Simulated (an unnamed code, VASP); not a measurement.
TiTe: VASP beside the unnamed code

The input INCAR:

```
SYSTEM = TiTe
PREC = Accurate
ENCUT = 500
EDIFF = 1E-6
ISMEAR = -1
SIGMA = 0.1
LREAL = .FALSE.
LASPH = .TRUE.
NELM = 200
ALGO = Normal
ISIF = 2
LWAVE = .FALSE.
LCHARG = .TRUE.
ISPIN = 2
MAGMOM = 2 2 0 0
LORBIT = 11
LMAXMIX = 4
GGA = PE
LELF = .TRUE.
LVHAR = .TRUE.
NBANDS = 30
GGA_COMPAT = .FALSE.
```

Contents of KPOINTS:

```
regular mesh
0
G
  6 6 6
  0 0 0
```

The input POSCAR:

```
TiTe
1.0
    5.9938030700      2.9969015400      2.9969015400
    2.9969015400      5.9938030700      2.9969015400
    2.9969015400      2.9969015400      5.9938030700
Ti Te
2 2
Direct
    0.0000000000      0.0000000000      0.0000000000
    0.5000000000      0.5000000000      0.5000000000
    0.2500000000      0.2500000000      0.2500000000
    0.7500000000      0.7500000000      0.7500000000
```

Input for the unnamed code:

```yaml
crystal:
  lattice:
    - [5.99380307, 2.99690154, 2.99690154]
    - [2.99690154, 5.99380307, 2.99690154]
    - [2.99690154, 2.99690154, 5.99380307]
  atoms:
    - { symbol: Ti, position: [0.0, 0.0, 0.0], spin: 2.0 }
    - { symbol: Ti, position: [0.5, 0.5, 0.5], spin: 2.0 }
    - { symbol: Te, position: [0.25, 0.25, 0.25] }
    - { symbol: Te, position: [0.75, 0.75, 0.75] }
kpoints:
  mp_grid: { grid: [6, 6, 6], shift: [0, 0, 0] }
magnetization:
  spin_polarized: true
scf:
  occupations: { method: fermi_dirac }
  lower_state_search: "off"
  max_iter: 200
hamiltonian:
  pseudopotentials: { kind: paw }
  xc: pbe
basis:
  ecutwfc: 420
  fft_grid_basis: typed
output:
  forces: true
  stress: true
  eigenvalues: true
  bader: true
  populations: true
  elf: true
  write_potential: true
  volumetric_format: npy
  dos:
    e_range: [-12, 8]
    de: 0.05
    projected: { site_lists: { Te: [Te], Ti: [Ti] } }
checkpoint:
  read: saved_state
```

Alike in both runs: task single point; functional PBE; k mesh 6 × 6 × 6; collinear spin.

```csv
,VASP,unnamed code
version,VASP 6.6.1,unnamed code
potentials or method,"VASP PAW PBE potentials, release 64 (Ti_sv, Te)",PAW plane waves
plane-wave cutoff (eV),500,420
occupations,"fermi-dirac, width 0.1 eV",fermi-dirac
valence electrons in the cell,36,56
```

|  | VASP | unnamed code | unnamed code less VASP |
| --- | --- | --- | --- |
| pressure (GPa) | -5.7 | -5.7 | -0.01 |
| net moment per atom (μB) | 0.91 | 0.92 | +0.001 |
| size of the moment on the site where the two differ most (μB) | 1.47 | 1.55 | +0.078 |

Site moments also hang on the region over which each program counts them. VASP's potentials hold 36 valence electrons a cell and the unnamed code's 56, so a difference there can come from the potentials and not from the codes. The unnamed code's warnings: stability check not made.

Spin-orbit coupling is off throughout.

Time and hardware:

- unnamed code: 67 s of wall time on 1 thread of an Arm Neoverse V1, started by `dft run input.yaml --threads 1 --pin off --max-ram 2560MiB --backend cpu --events-out ev --progress --plain --runs-dir out`.

Each time is that of a single run on a host shared with other jobs, which can slow it. A run may also have computed things that aren't shown. The unnamed code was a development build.
